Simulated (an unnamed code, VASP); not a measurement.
## Two plane-wave programs on Cr

INCAR

```
ALGO = Normal
EDIFF = 1E-6
ENCUT = 700
GGA = PE
GGA_COMPAT = False
ISIF = 2
ISMEAR = -1
ISPIN = 2
LASPH = True
LCHARG = False
LMAXMIX = 4
LORBIT = 11
LREAL = False
LWAVE = False
MAGMOM = 1.5 1.5
NBANDS = 25
NELM = 200
NUPDOWN = 3.0
PREC = Accurate
SIGMA = 0.05
```

KPOINTS

```
k-points
0
Gamma
  9 9 5
```

File POSCAR:

```
Cr
1.0
    2.7140000000      0.0000000000      0.0000000000
   -1.3570000000      2.3503929459      0.0000000000
    0.0000000000      0.0000000000      4.4100000000
Cr
2
Direct
    0.6666666667      0.3333333333      0.7500000000
    0.3333333333      0.6666666667      0.2500000000
```

input.yaml

```yaml
crystal:
  lattice:
    - [2.714, 0.0, 0.0]
    - [-1.357, 2.3503929459, 0.0]
    - [0.0, 0.0, 4.41]
  atoms:
    - { symbol: Cr, position: [0.6666666667, 0.3333333333, 0.75], spin: 1.5 }
    - { symbol: Cr, position: [0.3333333333, 0.6666666667, 0.25], spin: 1.5 }
hamiltonian:
  xc: pbe
  pseudopotentials: { kind: paw }
magnetization:
  spin_polarized: true
  initial_magnetization: 3.0
  spin_locking: { lock_magnetization: hard }
kpoints:
  mp_grid: { grid: [9, 9, 5] }
scf:
  occupations: { method: fermi_dirac, width: 0.05 }
  lower_state_search: "off"
output:
  forces: true
  stress: true
  eigenvalues: true
```

Alike in both runs: task single point; functional PBE; k mesh 9 × 9 × 5; occupations fermi-dirac, width 0.05 eV; collinear spin; fixed moment 3 μB.

|  | VASP | unnamed code |
| --- | --- | --- |
| version | VASP 6.6.1 | unnamed code |
| potentials or method | VASP PAW PBE potentials, release 64 (Cr_sv) | unnamed-code PAW |
| plane-wave cutoff (eV) | 700 | 420 |
| valence electrons in the cell | 28 | 28 |

VASP gave:

- pressure (GPa): -20.8
- traceless stress, the component that is largest in VASP (GPa): -1.24
- net moment per atom (μB): 1.50
- size of the moment on the site where the two differ most (μB): 1.26

**Question.** Estimate the unnamed code's values.

**Answer.** Pressure (GPa): -20.2; traceless stress, the component that is largest in VASP (GPa): -1.26; net moment per atom (μB): 1.50; size of the moment on the site where the two differ most (μB): 1.38.

Site moments also hang on the region over which each program counts them.

Run times:

- unnamed code: 1.2 s of wall time on 2 threads of an Arm Neoverse V2, started by `dft run input.yaml --threads 2 --pin off --max-ram 5632MiB --backend cpu --events-out ev --progress --plain --runs-dir out`.

Each time is that of a single run on a shared host, so it is rough. A run may also have computed things that aren't shown. The unnamed code was a development build. These times show the scale of the cost.
